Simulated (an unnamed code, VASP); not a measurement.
## VWC2: VASP beside the unnamed code

Contents of INCAR:

```
PREC     = Accurate       # precision mode
ENCUT    = 520            # plane-wave cutoff, eV
EDIFF    = 1E-6           # SCF threshold, eV
ISMEAR   = -1             # smearing method
SIGMA    = 0.05           # smearing width, eV
LREAL    = F              # projectors in reciprocal space
LASPH    = T              # aspherical terms in the spheres
NELM     = 150            # most SCF steps
ALGO     = Normal         # electronic algorithm
ISIF     = 2              # what is computed and relaxed
LWAVE    = F              # write WAVECAR
LCHARG   = T              # write CHGCAR
ISPIN    = 2              # spin polarisation
MAGMOM   = 0 2 0 0        # initial moments
LORBIT   = 11             # projections on sites
LMAXMIX  = 4              # l up to which the mixer works
LDAU     = T              # DFT+U
LDAUTYPE = 2            
LDAUL    = 2 2 -1         # shell
LDAUU    = 1 1 0          # U, eV
LDAUJ    = 0 0 0        
LDAUPRINT= 1            
GGA      = PE             # functional
LELF     = T              # ELF
LVHAR    = T            
NBANDS   = 30             # bands
```

File KPOINTS:

```
regular mesh
0
Gamma
  10 10 10
```

Contents of POSCAR:

```
VWC2
1.0
    1.5170411163      0.8758640969      4.9338931930
   -1.5170411163      0.8758640969      4.9338931930
    0.0000000000     -1.7517281937      4.9338931930
W V C
1 1 2
Direct
    0.0000000000      0.0000000000      0.0000000000
    0.5000000000      0.5000000000      0.5000000000
    0.2464940000      0.2464940000      0.2464940000
    0.7535060000      0.7535060000      0.7535060000
```

File input.yaml:

```yaml
crystal:
  lattice:
    - [1.5170411163, 0.8758640969, 4.933893193]
    - [-1.5170411163, 0.8758640969, 4.933893193]
    - [0.0, -1.7517281937, 4.933893193]
  atoms:
    - { symbol: W, position: [0.0, 0.0, 0.0] }
    - { symbol: V, position: [0.5, 0.5, 0.5], spin: 2.0 }
    - { symbol: C, position: [0.246494, 0.246494, 0.246494] }
    - { symbol: C, position: [0.753506, 0.753506, 0.753506] }
hamiltonian:
  xc: pbe
  pseudopotentials: { kind: paw }
  hubbard:
    sites: [{ species: V, l: d, u_eff: 1.0 }, { species: W, l: d, u_eff: 1.0 }]
magnetization:
  spin_polarized: true
kpoints:
  mp_grid: { grid: [10, 10, 10] }
scf:
  occupations: { method: fermi_dirac, width: 0.05 }
  n_extra_bands: 10
output:
  forces: true
  stress: true
  eigenvalues: true
  dos: { projected: true, de: 0.05, nscf_kmesh: { grid: [15, 15, 15] } }
```

Alike in both runs: functional PBE; k mesh 10 × 10 × 10; occupations fermi-dirac, width 0.05 eV; collinear spin; Hubbard terms V d U = 1.0 eV, W d U = 1.0 eV.

|  | VASP | unnamed code |
| --- | --- | --- |
| version | VASP 6.6.1 | unnamed code |
| potentials or method | VASP PAW PBE potentials, release 64 (W_sv, V_sv, C) | unnamed-code PAW |
| plane-wave cutoff (eV) | 520 | 420 |
| valence electrons in the cell | 35 | 35 |
| task | single point | projected density of states |

The unnamed code gave:

* gap on the k mesh at the Fermi level (eV): none
* pressure (GPa): -1.6
* traceless stress, the component that is largest in VASP (GPa): -0.17
* rms of the force components (eV/Å): 0.036
* net moment per atom (μB): 0.00

Q: Estimate VASP's values.

A: gap on the k mesh at the Fermi level (eV): none; pressure (GPa): 0.7; traceless stress, the component that is largest in VASP (GPa): -0.29; rms of the force components (eV/Å): 0.035; net moment per atom (μB): 0.00.

The programs project onto different local orbitals, so the same U acts differently, and such runs can settle in different states. Atom by atom the forces differ by 0.002 eV/Å (rms over components). A gap of «none» marks a metal or a gap that the smearing closes.

Spin-orbit coupling is off throughout. Noted on the unnamed code's run: the magnetic or orbital state may not be the lowest.

Time and hardware:

- unnamed code: 42 s of wall time on 2 threads of an Arm Neoverse V2, started by `dft run input.yaml --threads 2 --pin off --max-ram 5632MiB --backend cpu --events-out ev --progress --plain --runs-dir out`.

Each run was timed once on a host shared with other jobs, which can slow it. A time includes anything else that the run computed. The unnamed code was a development build. These times show the scale of the cost.
